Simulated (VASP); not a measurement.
A run of VASP 6.6.1 is set up as follows.

The input INCAR:

```
SYSTEM = ZrS2
ALGO = Normal ; EDIFF = 1E-6
ENCUT = 400 ; GGA_COMPAT = .FALSE.
ISIF = 2 ; ISMEAR = -1
LASPH = .TRUE. ; LCHARG = .FALSE.
LREAL = .FALSE. ; LWAVE = .FALSE.
NBANDS = 127 ; NELM = 120
NELMDL = -8 ; PREC = Accurate
SIGMA = 0.05
```

File KPOINTS:

```
k-points
0
G
  1 1 1
  0 0 0
```

Contents of POSCAR:

```
ZrS2
1.0
   11.0399997357      0.0000000000      0.0000000000
   -5.5199998679      9.5609202289      0.0000000000
    0.0000000000      0.0000000000     13.9000000000
Zr S
9 18
Direct
    0.0000000000      0.0000000000      0.1762589667
    0.0000000000      0.3333333333      0.1762589667
    0.0000000000      0.6666666667      0.1762589667
    0.3333333333      0.0000000000      0.1762589667
    0.3333333333      0.3333333333      0.1762589667
    0.3333333333      0.6666666667      0.1762589667
    0.6666666667      0.0000000000      0.1762589667
    0.6666666667      0.3333333333      0.1762589667
    0.6666666667      0.6666666667      0.1762589667
    0.2222222222      0.1111111111      0.2761618636
    0.1111111111      0.2222222222      0.0763560697
    0.2222222222      0.4444444444      0.2761618636
    0.1111111111      0.5555555556      0.0763560697
    0.2222222222      0.7777777778      0.2761618636
    0.1111111111      0.8888888889      0.0763560697
    0.5555555556      0.1111111111      0.2761618636
    0.4444444444      0.2222222222      0.0763560697
    0.5555555556      0.4444444444      0.2761618636
    0.4444444444      0.5555555556      0.0763560697
    0.5555555556      0.7777777778      0.2761618636
    0.4444444444      0.8888888889      0.0763560697
    0.8888888889      0.1111111111      0.2761618636
    0.7777777778      0.2222222222      0.0763560697
    0.8888888889      0.4444444444      0.2761618636
    0.7777777778      0.5555555556      0.0763560697
    0.8888888889      0.7777777778      0.2761618636
    0.7777777778      0.8888888889      0.0763560697
```

Potentials or basis: VASP PAW LDA potentials, release 64 (Zr_sv, S).

Launch:

```console
$ cat potpaw_LDA.64/Zr_sv/POTCAR potpaw_LDA.64/S/POTCAR > POTCAR
$ mpirun -np 1 vasp_gam > vasp.out
```

Q: What does it give for the largest force?

A: 0.075 eV/Å.

Forces on the atoms (eV/Å):
```
Zr   0.000  0.000  0.000
Zr   0.000  0.000  0.000
Zr   0.000  0.000  0.000
Zr   0.000  0.000  0.000
Zr   0.000  0.000  0.000
Zr   0.000  0.000  0.000
Zr   0.000  0.000  0.000
Zr   0.000  0.000  0.000
Zr   0.000  0.000  0.000
S    0.000  0.000  0.075
S    0.000  0.000 -0.075
S    0.000  0.000  0.075
S    0.000  0.000 -0.075
S    0.000  0.000  0.075
S    0.000  0.000 -0.075
S    0.000  0.000  0.075
S    0.000  0.000 -0.075
S    0.000  0.000  0.075
S    0.000  0.000 -0.075
S    0.000  0.000  0.075
S    0.000  0.000 -0.075
S    0.000  0.000  0.075
S    0.000  0.000 -0.075
S    0.000  0.000  0.075
S    0.000  0.000 -0.075
S    0.000  0.000  0.075
S    0.000  0.000 -0.075
```

Caveat: the k points lie up to 0.66 Å⁻¹ apart; there is no dipole correction, which matters where the two faces differ.

The LDA single point behind this (27 atoms in its input) needed 3.2 min (wall time) on one MPI rank of Intel Xeon 6975P-C (Granite Rapids). The host was shared with other jobs, which can slow a run.
